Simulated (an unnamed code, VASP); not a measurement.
Mg in VASP and in the unnamed code

Contents of INCAR:

```
SYSTEM = Mg
PREC     = Accurate       ! precision mode
ENCUT    = 520            ! plane-wave cutoff, eV
EDIFF    = 1E-6           ! SCF threshold, eV
ISMEAR   = 0              ! smearing method
SIGMA    = 0.1            ! smearing width, eV
LREAL    = .FALSE.        ! projectors in reciprocal space
LASPH    = .TRUE.         ! aspherical terms in the spheres
NELM     = 120            ! most SCF steps
ALGO     = Normal         ! electronic algorithm
ISIF     = 2              ! what is computed and relaxed
LWAVE    = .FALSE.        ! write WAVECAR
LCHARG   = .TRUE.         ! write CHGCAR
GGA      = PE             ! functional
LELF     = .TRUE.         ! ELF
LVHAR    = .TRUE.       
NBANDS   = 27             ! bands
GGA_COMPAT= .FALSE.
```

KPOINTS

```
regular mesh
0
G
  4 6 6
  0 0 0
```

POSCAR

```
Mg
1.0
   10.3764831400      0.0000000000      0.0000000000
    0.0000000000      3.1789549997      5.4322119281
    0.0000000000     -3.1789549997      5.4322119281
Mg
14
Direct
    0.0000000000      0.1662361200      0.1662361200
    0.0000000000      0.6664980800      0.6664980800
    0.5000000000      0.1660416300      0.6668254700
    0.0000000000      0.1667286800      0.6670693800
    0.5000000000      0.6668254700      0.1660416300
    0.0000000000      0.6670693800      0.1667286800
    0.2517245400      0.3352317000      0.8332498000
    0.7482754600      0.3352317000      0.8332498000
    0.2517245400      0.8332498000      0.3352317000
    0.7482754600      0.8332498000      0.3352317000
    0.2497004100      0.3328424600      0.3328424600
    0.7502995900      0.3328424600      0.3328424600
    0.2504621900      0.8321236300      0.8321236300
    0.7495378100      0.8321236300      0.8321236300
```

Input for the unnamed code:

```yaml
crystal:
  lattice:
    - [10.37648314, 0.0, 0.0]
    - [0.0, 3.1789549997, 5.4322119281]
    - [0.0, -3.1789549997, 5.4322119281]
  atoms:
    - { symbol: Mg, position: [0.0, 0.16623612, 0.16623612] }
    - { symbol: Mg, position: [0.0, 0.66649808, 0.66649808] }
    - { symbol: Mg, position: [0.5, 0.16604163, 0.66682547] }
    - { symbol: Mg, position: [0.0, 0.16672868, 0.66706938] }
    - { symbol: Mg, position: [0.5, 0.66682547, 0.16604163] }
    - { symbol: Mg, position: [0.0, 0.66706938, 0.16672868] }
    - { symbol: Mg, position: [0.25172454, 0.3352317, 0.8332498] }
    - { symbol: Mg, position: [0.74827546, 0.3352317, 0.8332498] }
    - { symbol: Mg, position: [0.25172454, 0.8332498, 0.3352317] }
    - { symbol: Mg, position: [0.74827546, 0.8332498, 0.3352317] }
    - { symbol: Mg, position: [0.24970041, 0.33284246, 0.33284246] }
    - { symbol: Mg, position: [0.75029959, 0.33284246, 0.33284246] }
    - { symbol: Mg, position: [0.25046219, 0.83212363, 0.83212363] }
    - { symbol: Mg, position: [0.74953781, 0.83212363, 0.83212363] }
basis:
  ecutwfc: 420
  fft_grid_basis: typed
kpoints:
  mp_grid: { grid: [4, 6, 6] }
hamiltonian:
  xc: pbe
  pseudopotentials: { kind: paw }
scf:
  occupations: { method: gaussian, width: 0.1 }
output:
  forces: true
  stress: true
  eigenvalues: true
  bader: true
  write_density: true
  volumetric_format: npy
```

Alike in both runs: task single point; functional PBE; k mesh 4 × 6 × 6; occupations gaussian, width 0.1 eV; no spin polarisation.

|  | VASP | unnamed code |
| --- | --- | --- |
| version | VASP 6.6.1 | unnamed code |
| potentials or method | VASP PAW PBE potentials, release 64 (Mg) | scalar-relativistic, plane waves, PAW |
| plane-wave cutoff (eV) | 520 | 420 |
| valence electrons in the cell | 28 | 140 |

The unnamed code gave:

```
gap on the k mesh at the Fermi level (eV) : none
rms of the force components (eV/Å)        : 0.052
```

Estimate VASP's values.

gap on the k mesh at the Fermi level (eV): none; rms of the force components (eV/Å): 0.051.

Atom by atom the forces differ by 0.001 eV/Å (rms over components). A gap of «none» marks a metal or a gap that the smearing closes. VASP's potentials hold 28 valence electrons a cell and the unnamed code's 140, so a difference there can come from the potentials and not from the codes.

Cost of the runs:

|  | VASP | unnamed code |
| --- | --- | --- |
| wall time | not given | 79 s |
| run on | 1 core | 4 threads |
| processor | Intel Xeon 8259CL | Arm Neoverse N1 |
| launch command | `mpirun -np 1 vasp_std > vasp.out` | `dft run input.yaml --threads 4 --pin off --max-ram 8192MiB --backend cpu --events-out ev --progress --plain --runs-dir out` |

Each time is that of a single run on a shared host, so it is rough. A time includes anything else that the run computed. The unnamed code was a development build.
